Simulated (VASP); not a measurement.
TiWN2: single point with PBE

Crystal: TiWN2.

```xyz
8
Lattice="2.8689 0.0000 0.0000 0.0000 4.9692 0.0000 0.0000 0.0000 5.6230" Properties=species:S:1:pos:R:3 pbc="T T T"
Ti    0.0000    1.6564    2.8115
Ti    1.4345    4.1410    2.8115
W     0.0000    1.6564    0.0000
W     1.4345    4.1410    0.0000
N     1.4345    2.4846    4.2635
N     0.0000    0.0000    4.2635
N     1.4345    2.4846    1.3594
N     0.0000    0.0000    1.3594
```

```json
{"Program": "VASP 6.6.1", "Task": "single point", "Functional": "PBE", "Potentials or basis": "VASP PAW PBE potentials, release 64 (Ti_sv, W_sv, N)", "Cutoff": "520 eV", "k mesh": "8 × 4 × 4", "Occupations": "gaussian, width 0.2 eV", "Spin": "no spin polarisation", "Dipole correction": "no", "Further INCAR settings": "ALGO = Normal; EDIFF = 1e-06; NBANDS = 46"}
```

```
Pressure               : 1.1 GPa
Largest force          : 0.075 eV/Å
Band gap on the k mesh : zero (band 36 reaches 12.06 eV, above the bottom of band 37 at 11.41 eV)
```

Forces on the atoms (eV/Å):
```
Ti   0.000  0.007  0.000
Ti   0.000  0.007  0.000
W    0.000 -0.006  0.000
W    0.000 -0.006  0.000
N    0.000  0.000 -0.075
N    0.000  0.000 -0.075
N    0.000  0.000  0.075
N    0.000  0.000  0.075
```

Stress tensor (GPa, compression positive):
```
1.02 0.00 0.00
0.00 1.17 0.00
0.00 0.00 1.16
```

Levels at points of the mesh, in eV from the Fermi level:
| k point | band 33 | band 34 | band 35 | band 36 | band 37 | band 38 | band 39 | band 40 |
| --- | --- | --- | --- | --- | --- | --- | --- | --- |
| (0.00, 0.00, 0.00) | -3.35 | -2.99 | -0.46 | -0.28 | -0.28 | 1.75 | 1.81 | 2.28 |
| (0.50, 0.00, 0.00) | -2.55 | -2.55 | -0.30 | -0.30 | 0.88 | 0.88 | 0.94 | 0.94 |
| (0.00, 0.50, 0.00) | -3.56 | -3.56 | -1.21 | -1.21 | 1.01 | 1.01 | 1.81 | 1.81 |
| (0.50, 0.50, 0.00) | -3.35 | -3.35 | -0.46 | -0.46 | 1.81 | 1.81 | 2.84 | 2.84 |
| (0.00, 0.00, 0.50) | -2.45 | -0.84 | -0.75 | -0.07 | 0.27 | 0.27 | 0.38 | 0.38 |
| (0.50, 0.00, 0.50) | -2.59 | -2.59 | -0.27 | -0.27 | 1.34 | 1.34 | 1.93 | 1.93 |
| (0.00, 0.50, 0.50) | -2.83 | -2.83 | -0.84 | -0.84 | 0.56 | 0.56 | 1.41 | 1.41 |
| (0.50, 0.50, 0.50) | -2.45 | -2.45 | -0.75 | -0.75 | 1.91 | 1.91 | 2.06 | 2.06 |

It took 82 s on 1 thread of Intel(R) Xeon(R) 6975P-C (Granite Rapids) (shared host), peak memory 0.29 GiB.

Caveat: spin-orbit coupling is left out, which moves the levels of the heavy elements.
